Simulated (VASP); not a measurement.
# YTi7O15 (a cell with a defect) in VASP: single point with PBE

Aim: the single point of YTi7O15 (a cell with a defect) with PBE.

Everything below comes from runs of VASP 6.6.1. Logs are shortened: lines on timing, memory, paths and dates and some standing lists are left out, and cuts for length are marked.

## 1. The cell of the first run

The cell holds a defect, 23 atoms: a = 6.567 Å, b = 6.567 Å, c = 5.927 Å, α = 90.00°, β = 90.00°, γ = 90.00°.

## 2. Single point, PBE

INCAR

```
PREC = Accurate ; ENCUT = 520
EDIFF = 1E-6 ; ISMEAR = -1
SIGMA = 0.01 ; LREAL = False
LASPH = True ; NELM = 120
ALGO = Normal ; ISIF = 2
LWAVE = False ; LCHARG = True
GGA = PE ; LELF = True
LVHAR = True ; NELECT = 184.0
NBANDS = 110 ; GGA_COMPAT = False
```

KPOINTS

```
Automatic mesh
0
Gamma
  1 1 1
```

POSCAR

```
YTi7O15
1.0
    4.6435389800      4.6435389800      0.0000000000
   -4.6435389800      4.6435389800      0.0000000000
    0.0000000000      0.0000000000      5.9273749100
Ti Y O
7 1 15
Direct
   -0.0438041978      0.4197504335     -0.0355697089
    0.5304288412      0.0063210409      0.0542589266
    0.0160638255     -0.0272068352      0.2525828082
    0.1462476148      0.5172894015      0.4113244121
    0.4082939775      0.0825781805      0.5684067654
   -0.0652847971     -0.0834086893      0.7577187318
    0.4162157372      0.5094696115      0.8474709422
    0.6391033892      0.6132414334      0.3427508857
    0.2781044814      0.5062912167      0.1322577046
    0.7199042615      0.0093322141      0.2717209599
    0.0048564253      0.1344967713     -0.0245120314
   -0.0401407204      0.7501513425      0.0209453598
    0.5365734003      0.7341123903      0.0062825451
    0.2989259929     -0.0326235013      0.2204431169
    0.9152986587      0.3967176776      0.2879515850
    0.1436512115      0.4604016482      0.7232442802
    0.6778538984     -0.0093402898      0.7186656934
    0.1037797900      0.0784456643      0.5529820620
    0.4017216197      0.7046410107      0.5843789287
   -0.0402801615      0.7387642302      0.4751182510
    0.4607034654      0.3174980347      0.4374999117
    0.3906211422      0.1916799889      0.8563516020
    0.7056608148      0.4289933838      0.8594651220
```

Potentials or basis: VASP PAW PBE potentials, release 64 (Ti_sv, Y_sv, O).

Command:

```bash
cat potpaw_PBE.64/Ti_sv/POTCAR potpaw_PBE.64/Y_sv/POTCAR potpaw_PBE.64/O/POTCAR > POTCAR
mpirun -np 1 vasp_gam > vasp.out
```

OUTCAR:

```text
PREC = Accurate
   ENCUT = 520
   EDIFF = 1E-6
   ISMEAR = -1
   LREAL = False
   LASPH = True
   NELM = 120
   ISIF = 2
   GGA = PE
   NELECT = 184.0

 ion  position               nearest neighbor table
   1  0.956  0.420  0.964-  23 1.76  11 1.90  16 1.91  15 1.94  12 2.20   9 2.40   8 3.31
   2  0.530  0.006  0.054-  10 1.79  13 1.81  14 1.83  22 1.92  17 2.21   8 3.18
   3  0.016  0.973  0.253-  14 1.87  11 1.96  10 1.96  18 2.00  12 2.04  20 2.06   8 3.46
   4  0.146  0.517  0.411-  15 1.86   9 1.87  16 1.89  20 1.94  19 2.32   8 3.32   8 3.41
   5  0.408  0.083  0.568-  21 1.76  22 1.85  18 2.00  17 2.07  14 2.31
   6  0.935  0.917  0.758-  17 1.77  12 1.91  18 1.96  11 1.98  20 2.05
   7  0.416  0.509  0.847-   9 1.92  13 1.92  16 1.96  23 1.97  19 2.02  22 2.09   8 3.35   8 3.40

   8  0.639  0.613  0.343-  19 2.20  13 2.25  15 2.33  21 2.34  20 2.39  10 2.69   9 2.77  12 2.98
                            23 3.14   2 3.18   1 3.31   4 3.32   7 3.35   7 3.40   4 3.41   3 3.46
   9  0.278  0.506  0.132-   4 1.87   7 1.92   1 2.40   8 2.77
  10  0.720  0.009  0.272-   2 1.79   3 1.96   8 2.69
  11  0.005  0.134  0.975-   1 1.90   3 1.96   6 1.98
  12  0.960  0.750  0.021-   6 1.91   3 2.04   1 2.20   8 2.98
  13  0.537  0.734  0.006-   2 1.81   7 1.92   8 2.25
  14  0.299  0.967  0.220-   2 1.83   3 1.87   5 2.31
  15  0.915  0.397  0.288-   4 1.86   1 1.94   8 2.33
  16  0.144  0.460  0.723-   4 1.89   1 1.91   7 1.96
  17  0.678  0.991  0.719-   6 1.77   5 2.07   2 2.21
  18  0.104  0.078  0.553-   6 1.96   3 2.00   5 2.00
  19  0.402  0.705  0.584-   7 2.02   8 2.20   4 2.32
  20  0.960  0.739  0.475-   4 1.94   6 2.05   3 2.06   8 2.39
  21  0.461  0.317  0.437-   5 1.76   8 2.34
  22  0.391  0.192  0.856-   5 1.85   2 1.92   7 2.09
  23  0.706  0.429  0.859-   1 1.76   7 1.97   8 3.14

  LATTYP: Found a simple tetragonal cell.
 ALAT       =     6.5669558029
 C/A-ratio  =     0.9026061828

  Lattice vectors:

 A1 = (   4.6435389800,   4.6435389800,   0.0000000000)
 A2 = (  -4.6435389800,   4.6435389800,   0.0000000000)
 A3 = (   0.0000000000,   0.0000000000,   5.9273749100)

Analysis of symmetry for initial positions (statically):
=====================================================================
 Subroutine PRICEL returns:
 Original cell was already a primitive cell.

 Routine SETGRP: Setting up the symmetry group for a
 simple tetragonal supercell.

 Subroutine GETGRP returns: Found  1 space group operations
 (whereof  1 operations were pure point group operations)
 out of a pool of 16 trial point group operations.

The static configuration has the point symmetry C_1 .

Analysis of symmetry for dynamics (positions and initial velocities):
=====================================================================
 Subroutine PRICEL returns:
 Original cell was already a primitive cell.

 Routine SETGRP: Setting up the symmetry group for a
 simple tetragonal supercell.

 Subroutine GETGRP returns: Found  1 space group operations
 (whereof  1 operations were pure point group operations)
 out of a pool of 16 trial point group operations.

The dynamic configuration has the point symmetry C_1 .

 Subroutine INISYM returns: Found  1 space group operations
 (whereof  1 operations are pure point group operations),
 and found     1 'primitive' translations

----------------------------------------------------------------------------------------

                                     Primitive cell

  volume of cell :     255.6175

  direct lattice vectors                    reciprocal lattice vectors
     4.643538980  4.643538980  0.000000000     0.107676495  0.107676495  0.000000000
    -4.643538980  4.643538980  0.000000000    -0.107676495  0.107676495  0.000000000
     0.000000000  0.000000000  5.927374910     0.000000000  0.000000000  0.168708748

  length of vectors
     6.566955803  6.566955803  5.927374910     0.152277559  0.152277559  0.168708748

  position of ions in fractional coordinates (direct lattice)
     0.956195802  0.419750433  0.964430291
     0.530428841  0.006321041  0.054258927
     0.016063825  0.972793165  0.252582808
     0.146247615  0.517289402  0.411324412
     0.408293978  0.082578181  0.568406765
     0.934715203  0.916591311  0.757718732
[... 15 lines left out ...]
     0.390621142  0.191679989  0.856351602
     0.705660815  0.428993384  0.859465122

  ion indices of the primitive-cell ions
   primitive index   ion index
                 1           1
                 2           2
                 3           3
                 4           4
                 5           5
                 6           6
[... 15 lines left out ...]
                22          22
                23          23

----------------------------------------------------------------------------------------

 KPOINTS: Automatic mesh

Automatic generation of k-mesh.
 Grid dimensions read from file:
 generate k-points for:    1    1    1

 Generating k-lattice:

  Cartesian coordinates                     Fractional coordinates (reciprocal lattice)
     0.107676495  0.107676495  0.000000000     1.000000000  0.000000000  0.000000000
    -0.107676495  0.107676495  0.000000000     0.000000000  1.000000000  0.000000000
     0.000000000  0.000000000  0.168708748     0.000000000  0.000000000  1.000000000

  Length of vectors
     0.152277559  0.152277559  0.168708748

  Shift w.r.t. Gamma in fractional coordinates (k-lattice)
     0.000000000  0.000000000  0.000000000

 Subroutine IBZKPT returns following result:
 ===========================================

 Found      1 irreducible k-points:

 Following reciprocal coordinates:
            Coordinates               Weight
  0.000000  0.000000  0.000000      1.000000
   k-points           NKPTS =      1   k-points in BZ     NKDIM =      1   number of bands    NBANDS=    110
   number of dos      NEDOS =    301   number of ions     NIONS =     23
   total plane-waves  NPLWV = 120000
   dimension x,y,z NGX =    50 NGY =   50 NGZ =   48
   dimension x,y,z NGXF=   100 NGYF=  100 NGZF=   96
   ions per type =               7   1  15
   NGX,Y,Z   is equivalent  to a cutoff of  12.66, 12.66, 13.46 a.u.
   NGXF,Y,Z  is equivalent  to a cutoff of  25.32, 25.32, 26.93 a.u.
 SYSTEM =  unknown system
   PREC   = accura    normal or accurate (medium, high low for compatibility)
   ISTART =      0    job   : 0-new  1-cont  2-samecut
   ICHARG =      2    charge: 1-file 2-atom 10-const
   ISPIN  =      1    spin polarized calculation?
   LNONCOLLINEAR =      F non collinear calculations
   LSORBIT =      F    spin-orbit coupling
   LASPH  =      T    aspherical Exc in radial PAW
   ENCUT  =  520.0 eV  38.22 Ry    6.18 a.u.  12.21 12.21 11.02*2*pi/ulx,y,z
   NELM   =    120;   NELMIN=  2; NELMDL= -5     # of ELM steps
   EDIFF  = 0.1E-05   stopping-criterion for ELM
   LREAL  =      F    real-space projection
   EDIFFG = 0.1E-04   stopping-criterion for IOM
   NSW    =      0    number of steps for IOM
   IBRION =     -1    ionic relax: 0-MD 1-quasi-New 2-CG
   NFREE  =      0    steps in history (QN), initial steepest desc. (CG)
   ISIF   =      2    stress and relaxation
   ISYM   =      2    0-nonsym 1-usesym 2-fastsym
   POTIM  = 0.5000    time-step for ionic-motion
   TEBEG  =    0.0;   TEEND  =   0.0 temperature during run
   PSTRESS=    0.0 pullay stress
   NELECT =     184.0000    total number of electrons
   NUPDOWN=      -1.0000    fix difference up-down
   EMIN   =  10.00;   EMAX   =-10.00  energy-range for DOS
   EFERMI =   0.00;   METHOD = LEGACY
   ISMEAR =    -1;   SIGMA  =   0.01  broadening in eV -4-tet -1-fermi 0-gaus
   EFERMI_NEDOS =   21; number of points for ismear=-14 and -15
   IALGO  =     38    algorithm
   IMIX   =      4    mixing-type and parameters
     AMIX     =   0.40;   BMIX     =  1.00
     AMIX_MAG =   1.60;   BMIX_MAG =  1.00
  volume/ion in A,a.u.               =      11.11        75.00
  Fermi-wavevector in a.u.,A,eV,Ry     =   1.467182  2.772571 29.288204  2.152622
  Thomas-Fermi vector in A             =   2.582830
   LORBIT       =      0    0 simple, 1 ext, 2 COOP (PROOUT), +10 PAW based schemes
   GGA     = PE    functional components
   LHFCALC =     F    Hartree Fock is set to
   AEXX    =    0.0000 exact exchange contribution
   IVDW    =     0    specifies the selected vdW correction
   LEPSILON=     F    determine dielectric tensor
   LRPA    =     F    only Hartree local field effects (RPA)
 non-spin polarized calculation
  energy-cutoff  :      520.00
  volume of cell :      255.62
 maximum number of plane-waves:      3432
 NGX is ok and might be reduce to    50
   NGX = 25   NGY = 25   NGZ = 23

 number of electron     184.0000010 magnetization

 Free energy of the ion-electron system (eV)
  ---------------------------------------------------
  ext. energy  EPLUGINS =         0.00000000
  ---------------------------------------------------
  free energy    TOTEN  =      -208.92666661 eV

  energy without entropy =     -208.92666661  energy(sigma->0) =     -208.92666661

 E-fermi :   4.4773     XC(G=0): -11.0854

 val. band max:        4.1279050457   @ k =   0.0000   0.0000   0.0000
 cond. band min:       6.8347936752   @ k =   0.0000   0.0000   0.0000
 fundamental gap:      2.7068886295
 Fermi energy:         4.4773206321

 k-point     1 :       0.0000    0.0000    0.0000
  band No.  band energies     occupation
      1     -52.4708      2.00000
      2     -52.3648      2.00000
      3     -52.3445      2.00000
      4     -52.1635      2.00000
      5     -52.0983      2.00000
      6     -52.0861      2.00000
[... 96 lines left out ...]
    103       7.7734      0.00000
    104       7.8832      0.00000
 [bands above 104 left out]

------------------------ aborting loop because EDIFF is reached ----------------------------------------

  FORCE on cell =-STRESS in cart. coord.  units (eV):
  Direction    XX          YY          ZZ          XY          YZ          ZX
  --------------------------------------------------------------------------------------
  -------------------------------------------------------------------------------------
  Total       -1.5818010     -5.8623171     -4.4120697     -0.7460766     -1.8516837     -1.3634055
  in kB       -9.9145236    -36.7442430    -27.6542805     -4.6763116    -11.6061131     -8.5456491
  external PRESSURE =     -24.7710157 kB  Pullay stress =       0.0000000 kB

 VOLUME and BASIS-vectors are now :
 -----------------------------------------------------------------------------
  energy-cutoff  :      520.00
  volume of cell :      255.62
      direct lattice vectors                 reciprocal lattice vectors
     4.643538980  4.643538980  0.000000000     0.107676495  0.107676495  0.000000000
    -4.643538980  4.643538980  0.000000000    -0.107676495  0.107676495  0.000000000
     0.000000000  0.000000000  5.927374910     0.000000000  0.000000000  0.168708748

 POSITION                                       TOTAL-FORCE (eV/Angst)
 -----------------------------------------------------------------------------------
      2.49100      6.38926      5.71654         0.077515      0.090026      0.105230
      2.43372      2.49242      0.32161         0.059014      0.032211     -0.254101
     -4.44261      4.59180      1.49715        -0.062587     -0.030437      0.099725
     -1.72295      3.08116      2.43807         0.034941      0.095538     -0.062092
      1.51247      2.27938      3.36916         0.177034     -0.092456     -0.049950
      0.08416      8.59661      4.49128         0.127077      0.032833      0.017742
[... 15 lines left out ...]
      0.92379      2.70394      5.07592        -0.098545      0.015274      0.090324
      1.28472      5.26881      5.09437        -0.048614     -0.062402     -0.150785
 -----------------------------------------------------------------------------------
    total drift:                               -0.001315     -0.001273      0.000417

  FREE ENERGIE OF THE ION-ELECTRON SYSTEM (eV)
  ---------------------------------------------------
  free  energy   TOTEN  =      -208.9266666105 eV

  energy  without entropy=     -208.9266666105  energy(sigma->0) =     -208.92666661
```

It took 69 s on 1 thread of Intel Xeon 8481C, shared host; peak memory 0.33 GiB.

What came out:

- Free energy: -208.9267 eV
- Largest force: 0.263 eV/Å

Forces in eV/Å, atoms in the order of the input:
```
Ti   0.078  0.090  0.105
Ti   0.059  0.032 -0.254
Ti  -0.063 -0.030  0.100
Ti   0.035  0.096 -0.062
Ti   0.177 -0.092 -0.050
Ti   0.127  0.033  0.018
Ti   0.065  0.009 -0.148
Y    0.060  0.011 -0.003
O    0.008 -0.014  0.026
O   -0.070  0.003  0.120
O   -0.051  0.008 -0.044
O    0.031 -0.036  0.013
O    0.127  0.005  0.113
O   -0.006  0.005  0.051
O   -0.004 -0.085  0.025
O   -0.047 -0.064  0.064
O   -0.112 -0.092  0.060
O   -0.025  0.036 -0.001
O   -0.009  0.002 -0.032
O   -0.082 -0.003  0.022
O   -0.152  0.135 -0.063
O   -0.099  0.015  0.090
O   -0.049 -0.062 -0.151
```

Levels at points of the mesh, in eV from the Fermi level:
```tsv
k point	band 90	band 91	band 92	band 93	band 94	band 95
(0.00, 0.00, 0.00)	-0.72	-0.56	-0.35	2.36	2.49	2.54
```

Caveat: the k points lie up to 1.06 Å⁻¹ apart, too coarse for converged energies, forces and pressures; the cell carries a net charge on a neutralising background, which shifts energy and pressure; the cell is charged against a uniform background, so pressure and absolute levels hang on convention.
